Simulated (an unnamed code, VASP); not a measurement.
NbTe in VASP and in the unnamed code

Contents of INCAR:

```
SYSTEM = NbTe
PREC = Accurate
ENCUT = 500
EDIFF = 1E-7
ISMEAR = 0
SIGMA = 0.1
LREAL = .False.
LASPH = .True.
NELM = 120
ALGO = Normal
ISIF = 3
LWAVE = .False.
LCHARG = .False.
GGA = PE
IBRION = 2
NSW = 100
EDIFFG = -0.01
GGA_COMPAT = .False.
NELMIN = 4
```

File KPOINTS:

```
Automatic mesh
0
Gamma
  24 24 10
  0 0 0
```

The input POSCAR:

```
NbTe
1.0
    3.1565211621      0.0000000000      0.0000000000
   -1.5782605811      2.7336275140      0.0000000000
    0.0000000000      0.0000000000      5.5121783765
Nb Te
1 1
Direct
    0.0000000000      0.0000000000      0.5000000000
    0.0000000000      0.0000000000      0.0000000000
```

Input for the unnamed code:

```yaml
crystal:
  lattice:
    - [3.1565211621, 0.0, 0.0]
    - [-1.5782605811, 2.733627514, 0.0]
    - [0.0, 0.0, 5.5121783765]
  atoms:
    - { symbol: Nb, position: [0.0, 0.0, 0.5] }
    - { symbol: Te, position: [0.0, 0.0, 0.0] }
basis:
  ecutwfc: 420
kpoints:
  mp_grid: { grid: [24, 24, 10] }
hamiltonian:
  xc: pbe
scf:
  occupations: { method: gaussian, width: 0.1 }
output:
  forces: true
  stress: true
  eigenvalues: true
relax:
  adjacent_minimum: "off"
  f_tol: 0.01
  max_steps: 80
  cell: { stress_tol: 0.05 }
```

Alike in both runs: task relaxation of cell and atoms; functional PBE; k mesh 24 × 24 × 10; occupations gaussian, width 0.1 eV; no spin polarisation.

```csv
,VASP,unnamed code
version,VASP 6.6.1,unnamed code
potentials or method,"VASP PAW PBE potentials, release 64 (Nb_sv, Te)","scalar-relativistic, plane waves, PAW"
plane-wave cutoff (eV),500,420
valence electrons in the cell,19,29
```

```tsv
	VASP	unnamed code	unnamed code less VASP
gap on the k mesh at the Fermi level, each at its own relaxed structure (eV)	none	none	-
relaxed volume (Å³/atom)	23.75	23.79	+0.042
relaxed length of the cell vector where the two differ most in proportion (Å)	5.510	5.515	+0.0053
```

A gap of «none» marks a metal or a gap that the smearing closes. VASP's potentials hold 19 valence electrons a cell and the unnamed code's 29, so a difference there can come from the potentials and not from the codes.

Neither program's run includes spin-orbit coupling.

Run times:

|  | VASP | unnamed code |
| --- | --- | --- |
| wall time | not given | 23 s |
| run on | 1 core | 1 thread |
| processor | AMD EPYC 9755 | Intel Xeon 6975P-C (Granite Rapids) |
| launch command | `mpirun -np 1 vasp_std > vasp.out` | `dft run input.yaml --threads 1 --pin off --max-ram 2560MiB --backend cpu --events-out ev --progress --plain --runs-dir out` |

Each time is that of a single run on a shared host, so it is rough. The unnamed code's time covers its whole relaxation, of 3 steps. The unnamed code was a development build. These times show the scale of the cost.
